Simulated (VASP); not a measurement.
# Si48H21CN in VASP: a series of runs

Aim: see how the results for Si48H21CN move with the level of theory and the settings. Levels: PBE+D3(BJ), LDA. Tasks: single point.

Program: VASP 6.6.1. These are calculated values, not measurements. Logs are shortened: lines on timing, memory, paths and dates and some standing lists are left out, and cuts for length are marked.

## (1) The cell of the first run

The cell holds a slab with vacuum, 71 atoms: a = 10.862 Å, b = 10.862 Å, c = 23.428 Å, α = 90.00°, β = 90.00°, γ = 90.00°.

## (2) Single point, PBE+D3(BJ)

INCAR

```
SYSTEM = Si48H21CN
PREC = Accurate ; ENCUT = 520
EDIFF = 1E-6 ; ISMEAR = 0
SIGMA = 0.03 ; LREAL = Auto
LASPH = .True. ; NELM = 120
ALGO = Normal ; ISIF = 2
LWAVE = .False. ; LCHARG = .False.
GGA = PE ; IVDW = 12
NBANDS = 152 ; GGA_COMPAT = .False.
NELMDL = -8
```

KPOINTS

```
Automatic mesh
0
Gamma
  1 1 1
  0 0 0
```

POSCAR

```
Si48H21CN
1.0
    7.6805940000      7.6805940000      0.0000000000
   -7.6805940000      7.6805940000      0.0000000000
    0.0000000000      0.0000000000     23.4276500000
Si H N C
48 21 1 1
Direct
   -0.3132287500      0.3155502900      0.4097361400
   -0.1846208400     -0.3181219700      0.4096649400
    0.0522118400     -0.0525528200      0.4293073400
    0.3174652700      0.1861260700      0.4093970400
   -0.0344857400     -0.4596346000      0.4388084200
    0.2100935600     -0.2134069400      0.4278524800
    0.4612171000      0.0390607200      0.4374704000
    0.5392539800     -0.5391778300      0.4400095300
   -0.1233977100      0.3896608400      0.3780193800
   -0.1152911300     -0.1280485300      0.3759982800
    0.1275125600      0.1151919800      0.3765206800
    0.3887971300      0.3767370500      0.3775143400
    0.1138179000     -0.3708445300      0.3757035900
    0.3714576600     -0.1151597100      0.3782058600
    0.6120994900      0.1264970500      0.3766606800
    0.6241741600     -0.3886978400      0.3779441000
   -0.0005056500      0.2511827500      0.3242080000
    0.0020829500     -0.2502253600      0.3116969500
    0.2501877200     -0.0043400600      0.3131345700
    0.4988495500      0.2504739800      0.3121709500
    0.2494773000     -0.4999518000      0.3243734400
    0.5000443000     -0.2492690000      0.3250830300
    0.7492006600      0.0006959000      0.3239175300
    0.7500208600     -0.4998829800      0.3126465900
   -0.1264000600      0.1268181200      0.2645676500
   -0.1236187400     -0.3759075400      0.2567012900
    0.1239288500     -0.1240013700      0.2556022200
    0.3747942500      0.1220519400      0.2573776000
    0.1269385400     -0.6267821800      0.2643447100
    0.3738015400     -0.3732995000      0.2649595000
    0.6263085500     -0.1268419000      0.2645178400
    0.6231706300     -0.6231341200      0.2563878500
   -0.2489826900      0.2490807800      0.2025482800
   -0.2511632300     -0.2488986500      0.2024912800
   -0.0037773100      0.0040629800      0.2024768900
    0.2490570600      0.2503621700      0.2026259100
    0.0036265000     -0.5033810600      0.2027489000
    0.2518039700     -0.2517631000      0.2022667300
    0.5031049300     -0.0035128500      0.2028752500
    0.4959974600     -0.4957098400      0.2026199600
   -0.1250000000      0.3750000000      0.1455080000
   -0.1250000000     -0.1250000000      0.1455080000
    0.1250000000      0.1250000000      0.1455080000
    0.3750000000      0.3750000000      0.1455080000
    0.1250000000     -0.3750000000      0.1455080000
    0.3750000000     -0.1250000000      0.1455080000
    0.6250000000      0.1250000000      0.1455080000
    0.6250000000     -0.3750000000      0.1455080000
   -0.0483720000      0.2983720000      0.1067120000
   -0.2016280000      0.4516280000      0.1067120000
   -0.0483720000     -0.2016280000      0.1067120000
   -0.2016280000     -0.0483720000      0.1067120000
    0.2016280000      0.0483720000      0.1067120000
    0.0483720000      0.2016280000      0.1067120000
    0.4516280000      0.2983720000      0.1067120000
    0.2983720000      0.4516280000      0.1067120000
    0.2016280000     -0.4516280000      0.1067120000
    0.0483720000     -0.2983720000      0.1067120000
    0.4516280000     -0.2016280000      0.1067120000
    0.2983720000     -0.0483720000      0.1067120000
    0.7016280000      0.0483720000      0.1067120000
    0.5483720000      0.2016280000      0.1067120000
    0.7016280000     -0.4516280000      0.1067120000
    0.5483720000     -0.2983720000      0.1067120000
    0.1965009500     -0.3456424700      0.5071112000
    0.0134445700     -0.0154176900      0.4884628900
    0.3689890200     -0.1353312800      0.5227714500
    0.2377542400     -0.1560766800      0.5670795700
    0.3601423400     -0.2660849300      0.5679190500
    0.2500524800     -0.2741438600      0.4937221100
    0.3058294800     -0.2047495600      0.5403507900
```

Potentials or basis: VASP PAW PBE potentials, release 64 (Si, H, N, C).

On the command line:

```sh
cat potpaw_PBE.64/Si/POTCAR potpaw_PBE.64/H/POTCAR potpaw_PBE.64/N/POTCAR potpaw_PBE.64/C/POTCAR > POTCAR
mpirun -np 1 vasp_gam > vasp.out
```

OUTCAR:

```text
SYSTEM = Si48H21CN
   PREC = Accurate
   ENCUT = 520
   EDIFF = 1E-6
   ISMEAR = 0
   LREAL = Auto
   LASPH = .True.
   NELM = 120
   ISIF = 2
   GGA = PE
   IVDW = 12
   NELMDL = -8
 IVDW          = 12

 ion  position               nearest neighbor table
   1  0.687  0.316  0.410-   9 2.33  15 2.34   8 2.36  24 3.11  20 3.14
   2  0.815  0.682  0.410-  10 2.33  16 2.34   5 2.34  24 3.09
   3  0.052  0.947  0.429-  66 1.50  11 2.35  10 2.35   6 2.45
   4  0.317  0.186  0.409-   7 2.33  11 2.33  12 2.33  20 3.09  19 3.15
   5  0.966  0.540  0.439-   2 2.34   9 2.37  13 2.39
   6  0.210  0.787  0.428-  70 1.73  13 2.35  14 2.36   3 2.45
   7  0.461  0.039  0.437-   4 2.33  15 2.37  14 2.38
   8  0.539  0.461  0.440-   1 2.36  16 2.37  12 2.38
   9  0.877  0.390  0.378-   1 2.33  17 2.37   5 2.37  24 2.38
  10  0.885  0.872  0.376-   2 2.33   3 2.35  23 2.37  18 2.38
  11  0.128  0.115  0.377-   4 2.33   3 2.35  17 2.37  19 2.38
  12  0.389  0.377  0.378-   4 2.33  21 2.37   8 2.38  20 2.38
  13  0.114  0.629  0.376-  18 2.33   6 2.35  21 2.36   5 2.39
  14  0.371  0.885  0.378-  19 2.35   6 2.36  22 2.37   7 2.38
  15  0.612  0.126  0.377-   1 2.34  20 2.37  23 2.37   7 2.37
  16  0.624  0.611  0.378-   2 2.34   8 2.37  22 2.38  24 2.38
  17  0.999  0.251  0.324-  11 2.37   9 2.37  29 2.37  25 2.38
  18  0.002  0.750  0.312-  27 2.31  26 2.32  13 2.33  10 2.38
  19  0.250  0.996  0.313-  27 2.32  28 2.33  14 2.35  11 2.38   4 3.15
  20  0.499  0.250  0.312-  28 2.33  32 2.33  15 2.37  12 2.38   4 3.09   1 3.14
  21  0.249  0.500  0.324-  13 2.36  12 2.37  29 2.38  30 2.38
  22  0.500  0.751  0.325-  14 2.37  16 2.38  31 2.38  30 2.38
  23  0.749  0.001  0.324-  10 2.37  15 2.37  25 2.37  31 2.37
  24  0.750  0.500  0.313-  26 2.33  32 2.33  16 2.38   9 2.38   2 3.09   1 3.11
  25  0.874  0.127  0.265-  23 2.37  17 2.38  33 2.38  35 2.38
  26  0.876  0.624  0.257-  18 2.32  24 2.33  37 2.33  34 2.33
  27  0.124  0.876  0.256-  18 2.31  19 2.32  35 2.33  38 2.33
  28  0.375  0.122  0.257-  20 2.33  19 2.33  39 2.33  36 2.34
  29  0.127  0.373  0.264-  36 2.37  17 2.37  21 2.38  37 2.38
  30  0.374  0.627  0.265-  21 2.38  38 2.38  40 2.38  22 2.38
[... 37 lines left out ...]
  68  0.238  0.844  0.567-  71 1.10
  69  0.360  0.734  0.568-  71 1.10
  70  0.250  0.726  0.494-  65 1.02  71 1.46   6 1.73
  71  0.306  0.795  0.540-  67 1.10  69 1.10  68 1.10  70 1.46

  LATTYP: Found a simple tetragonal cell.
 ALAT       =    10.8620002019
 C/A-ratio  =     2.1568449240

  Lattice vectors:

 A1 = (   7.6805940000,   7.6805940000,   0.0000000000)
 A2 = (  -7.6805940000,   7.6805940000,   0.0000000000)
 A3 = (   0.0000000000,   0.0000000000,  23.4276500000)

Analysis of symmetry for initial positions (statically):
=====================================================================
 Subroutine PRICEL returns:
 Original cell was already a primitive cell.

 Routine SETGRP: Setting up the symmetry group for a
 simple tetragonal supercell.

 Subroutine GETGRP returns: Found  1 space group operations
 (whereof  1 operations were pure point group operations)
 out of a pool of 16 trial point group operations.

The static configuration has the point symmetry C_1 .

Analysis of symmetry for dynamics (positions and initial velocities):
=====================================================================
 Subroutine PRICEL returns:
 Original cell was already a primitive cell.

 Routine SETGRP: Setting up the symmetry group for a
 simple tetragonal supercell.

 Subroutine GETGRP returns: Found  1 space group operations
 (whereof  1 operations were pure point group operations)
 out of a pool of 16 trial point group operations.

The dynamic configuration has the point symmetry C_1 .

 Subroutine INISYM returns: Found  1 space group operations
 (whereof  1 operations are pure point group operations),
 and found     1 'primitive' translations

----------------------------------------------------------------------------------------

                                     Primitive cell

[... 170 lines left out ...]
     0.000000000  0.000000000  0.042684606     0.000000000  0.000000000  1.000000000

  Length of vectors
     0.092064075  0.092064075  0.042684606

  Shift w.r.t. Gamma in fractional coordinates (k-lattice)
     0.000000000  0.000000000  0.000000000

 Subroutine IBZKPT returns following result:
 ===========================================

 Found      1 irreducible k-points:

 Following reciprocal coordinates:
            Coordinates               Weight
  0.000000  0.000000  0.000000      1.000000
   k-points           NKPTS =      1   k-points in BZ     NKDIM =      1   number of bands    NBANDS=    152
   number of dos      NEDOS =    301   number of ions     NIONS =     71
   total plane-waves  NPLWV = ******
   dimension x,y,z NGX =    84 NGY =   84 NGZ =  180
   dimension x,y,z NGXF=   168 NGYF=  168 NGZF=  360
   ions per type =              48  21   1   1
   NGX,Y,Z   is equivalent  to a cutoff of  12.86, 12.86, 12.77 a.u.
   NGXF,Y,Z  is equivalent  to a cutoff of  25.71, 25.71, 25.55 a.u.
 SYSTEM =  Si48H21CN
   PREC   = accura    normal or accurate (medium, high low for compatibility)
   ISTART =      0    job   : 0-new  1-cont  2-samecut
   ICHARG =      2    charge: 1-file 2-atom 10-const
   ISPIN  =      1    spin polarized calculation?
   LNONCOLLINEAR =      F non collinear calculations
   LSORBIT =      F    spin-orbit coupling
   LASPH  =      T    aspherical Exc in radial PAW
   ENCUT  =  520.0 eV  38.22 Ry    6.18 a.u.  20.20 20.20 43.56*2*pi/ulx,y,z
   NELM   =    120;   NELMIN=  2; NELMDL= -8     # of ELM steps
   EDIFF  = 0.1E-05   stopping-criterion for ELM
   LREAL  =      T    real-space projection
   EDIFFG = 0.1E-04   stopping-criterion for IOM
   NSW    =      0    number of steps for IOM
   IBRION =     -1    ionic relax: 0-MD 1-quasi-New 2-CG
   NFREE  =      0    steps in history (QN), initial steepest desc. (CG)
   ISIF   =      2    stress and relaxation
   ISYM   =      2    0-nonsym 1-usesym 2-fastsym
   POTIM  = 0.5000    time-step for ionic-motion
   TEBEG  =    0.0;   TEEND  =   0.0 temperature during run
   PSTRESS=    0.0 pullay stress
   NELECT =     222.0000    total number of electrons
   NUPDOWN=      -1.0000    fix difference up-down
   EMIN   =  10.00;   EMAX   =-10.00  energy-range for DOS
   EFERMI =   0.00;   METHOD = LEGACY
   ISMEAR =     0;   SIGMA  =   0.03  broadening in eV -4-tet -1-fermi 0-gaus
   EFERMI_NEDOS =   21; number of points for ismear=-14 and -15
   IALGO  =     38    algorithm
   IMIX   =      4    mixing-type and parameters
     AMIX     =   0.40;   BMIX     =  1.00
     AMIX_MAG =   1.60;   BMIX_MAG =  1.00
  volume/ion in A,a.u.               =      38.93       262.72
  Fermi-wavevector in a.u.,A,eV,Ry     =   0.706333  1.334776  6.788039  0.498907
  Thomas-Fermi vector in A             =   1.792086
   LORBIT       =      0    0 simple, 1 ext, 2 COOP (PROOUT), +10 PAW based schemes
   GGA     = PE    functional components
   LHFCALC =     F    Hartree Fock is set to
   AEXX    =    0.0000 exact exchange contribution
   IVDW    =    12    specifies the selected vdW correction
   LEPSILON=     F    determine dielectric tensor
   LRPA    =     F    only Hartree local field effects (RPA)
 non-spin polarized calculation
 Gauss-broadening in eV      SIGMA  =   0.03
  energy-cutoff  :      520.00
  volume of cell :     2764.07
 maximum number of plane-waves:     37192
 NGX is ok and might be reduce to    84

 number of electron     222.0000001 magnetization

 Free energy of the ion-electron system (eV)
  ---------------------------------------------------
  ext. energy  EPLUGINS =         0.00000000
  ---------------------------------------------------
  free energy    TOTEN  =      -337.40098040 eV

  energy without entropy =     -337.40098040  energy(sigma->0) =     -337.40098040

 E-fermi :  -0.9425     XC(G=0):  -4.2378

 val. band max:       -1.0860612702   @ k =   0.0000   0.0000   0.0000
 cond. band min:      -0.5851758675   @ k =   0.0000   0.0000   0.0000
 fundamental gap:      0.5008854027
 Fermi energy:        -0.9424776099

 k-point     1 :       0.0000    0.0000    0.0000
  band No.  band energies     occupation
      1     -18.1662      2.00000
      2     -12.8273      2.00000
      3     -12.5129      2.00000
      4     -11.6858      2.00000
      5     -11.6835      2.00000
      6     -11.5839      2.00000
[... 115 lines left out ...]
    122       1.1233      0.00000
    123       1.1631      0.00000
 [bands above 123 left out]

------------------------ aborting loop because EDIFF is reached ----------------------------------------

 Edisp (eV)  -12.83543

 E8    (eV) :    -5.3197

  FORCE on cell =-STRESS in cart. coord.  units (eV):
  Direction    XX          YY          ZZ          XY          YZ          ZX
  --------------------------------------------------------------------------------------
  -------------------------------------------------------------------------------------
  Total      17.10786     5.59416    -1.23804     0.08618     0.03374    -0.00427
  in kB       9.91649     3.24263    -0.71762     0.04996     0.01956    -0.00248
  external pressure =        4.15 kB  Pullay stress =        0.00 kB

 VOLUME and BASIS-vectors are now :
 -----------------------------------------------------------------------------
  energy-cutoff  :      520.00
  volume of cell :     2764.07
      direct lattice vectors                 reciprocal lattice vectors
     7.680594000  7.680594000  0.000000000     0.065099132  0.065099132  0.000000000
    -7.680594000  7.680594000  0.000000000    -0.065099132  0.065099132  0.000000000
     0.000000000  0.000000000 23.427650000     0.000000000  0.000000000  0.042684606

 POSITION                                       TOTAL-FORCE (eV/Angst)
 -----------------------------------------------------------------------------------
      2.85120      7.69842      9.59915         0.006272      0.000183     -0.001745
      1.02537     11.49982      9.59749        -0.006487     -0.000793     -0.001655
     -6.87594      7.67798     10.05766        -0.007339      0.000556      0.004750
      1.00876      3.86788      9.59121        -0.002827     -0.000021     -0.007321
      3.26540     11.56605     10.28025         0.001860      0.002462     -0.004657
     -4.42786      7.65515     10.02358         0.004590     -0.000713      0.000829
[... 63 lines left out ...]
     -3.65445      7.49556     11.56675        -0.017522     -0.036163     -0.029834
     -3.75904      8.45695     12.65915         0.006768      0.017484      0.014731
 -----------------------------------------------------------------------------------
    total drift:                                0.000360      0.000830      0.019479

  FREE ENERGIE OF THE ION-ELECTRON SYSTEM (eV)
  ---------------------------------------------------
  free  energy   TOTEN  =      -350.2364113809 eV

  energy  without entropy=     -350.2364113809  energy(sigma->0) =     -350.23641138
```

Run time: 30 min. Hardware: 1 thread of Oxide Virtual Turin-like, shared host; peak memory 2 GiB.

Results:

```yaml
Free_energy: -350.2364 eV
Largest_force: 0.330 eV/Å
Dispersion_energy_per_atom: -0.181 eV
```

Forces in eV/Å, atoms in the order of the input:
```
Si   0.006  0.000 -0.002
Si  -0.006 -0.001 -0.002
Si  -0.007  0.001  0.005
Si  -0.003  0.000 -0.007
Si   0.002  0.002 -0.005
Si   0.005 -0.001  0.001
Si   0.002  0.000 -0.004
Si  -0.002  0.000 -0.002
Si  -0.002 -0.005 -0.002
Si   0.005  0.002 -0.004
Si   0.003 -0.001 -0.004
Si   0.001 -0.003 -0.002
Si  -0.002  0.000 -0.004
Si  -0.004  0.000  0.000
Si  -0.002  0.003 -0.002
Si   0.003  0.002 -0.001
Si  -0.003  0.001  0.002
Si   0.000 -0.001 -0.001
Si   0.001  0.002 -0.002
Si   0.001 -0.002 -0.002
Si   0.000  0.000  0.003
Si  -0.001  0.003  0.000
Si  -0.003 -0.001  0.001
Si   0.001  0.000 -0.002
Si  -0.001  0.000 -0.001
Si   0.000  0.000  0.001
Si  -0.001  0.000  0.001
Si  -0.002  0.000 -0.001
Si   0.000  0.000 -0.001
Si   0.000  0.001 -0.002
Si   0.001 -0.001 -0.001
Si   0.001  0.000  0.001
Si   0.000 -0.001  0.000
Si   0.000  0.000  0.001
Si   0.003 -0.001  0.000
Si  -0.001 -0.002  0.000
Si  -0.001 -0.001  0.000
Si  -0.001  0.000  0.000
Si   0.000  0.002  0.000
Si   0.005  0.000 -0.002
Si   0.287  0.024 -0.046
Si  -0.309 -0.010 -0.073
Si  -0.307  0.021 -0.110
Si  -0.267 -0.016 -0.026
Si   0.317  0.005 -0.090
Si   0.310  0.004 -0.089
Si   0.268 -0.028 -0.016
Si  -0.303  0.007 -0.085
H   -0.279 -0.022 -0.006
H    0.255  0.020  0.083
H   -0.255  0.033  0.085
H    0.282 -0.030 -0.012
H   -0.257 -0.036  0.082
H    0.283  0.034 -0.012
H   -0.256  0.032  0.082
H    0.287 -0.044  0.002
H   -0.293  0.011 -0.017
H    0.256 -0.019  0.081
H   -0.290 -0.012 -0.014
H    0.258  0.021  0.081
H   -0.277  0.015 -0.002
H    0.255 -0.019  0.082
H   -0.255 -0.026  0.084
H    0.290  0.033 -0.007
H    0.007  0.002 -0.005
H    0.005  0.000 -0.010
H   -0.001  0.020 -0.005
H   -0.011 -0.002  0.009
H    0.012  0.000  0.010
N   -0.018 -0.036 -0.030
C    0.007  0.017  0.015
```

Caveat: the k points lie up to 0.58 Å⁻¹ apart; there is no dipole correction, which matters where the two faces differ.

[end of part 1 of 3]
